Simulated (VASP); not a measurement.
Set up this calculation in VASP 6.6.1, as the native input.

* Task: single point
* Functional: PBEsol
* Potentials or basis: VASP PAW PBE potentials, release 64 (Mo_sv, S)
* Cutoff: 520 eV
* k mesh: 17 × 17 × 3
* Occupations: gaussian, width 0.15 eV
* Spin: no spin polarisation
* Dipole correction: no
* Further INCAR settings: ALGO = Normal; EDIFF = 1e-06; NBANDS = 49

The structure of MoS2 lies in POSCAR:

```
MoS2
1.0
   -1.5602034497     -2.7023516451      0.0000000000
    1.5602034497     -2.7023516451      0.0000000000
    0.0000000000      0.0000000000     18.2580752127
Mo S
3 6
Direct
    0.3333333333      0.3333333333      0.3333333333
    0.6666666667      0.6666666667      0.6666666667
    0.0000000000      1.0000000000      0.0000000000
    1.0000000000      1.0000000000      0.7543566504
    0.3333333333      0.3333333333      0.0876899838
    0.6666666667      0.6666666667      0.4210233171
    1.0000000000      1.0000000000      0.2456433496
    0.3333333333      0.3333333333      0.5789766829
    0.6666666667      0.6666666667      0.9123100162
```

One way to write it, as run:

INCAR

```
PREC = Accurate ; ENCUT = 520
EDIFF = 1E-6 ; ISMEAR = 0
SIGMA = 0.15 ; LREAL = F
LASPH = T ; NELM = 100
ALGO = Normal ; ISIF = 2
LWAVE = F ; LCHARG = F
GGA = PS ; NBANDS = 49
```

KPOINTS

```
Automatic mesh
0
Gamma
  17 17 3
```

Potentials or basis: VASP PAW PBE potentials, release 64 (Mo_sv, S).

The run is started by

```bash
$ cat potpaw_PBE.64/Mo_sv/POTCAR potpaw_PBE.64/S/POTCAR > POTCAR
$ mpirun -np 1 vasp_std > vasp.out
```

It gave:

```
Pressure               : 0.0 GPa
Largest force          : 0.003 eV/Å
Band gap on the k mesh : zero (bands 39 and 40 overlap by 0.57 eV)
```

Caveat: the PAW data sets were made with another functional, which shifts forces and pressure a little; this functional lacks dispersion, which binds layers or chains, so the pressure and a relaxed spacing across them are unreliable.

Wall time 11 min on 1 thread of Intel Xeon 8481C, on a shared host, peak memory 0.61 GiB.
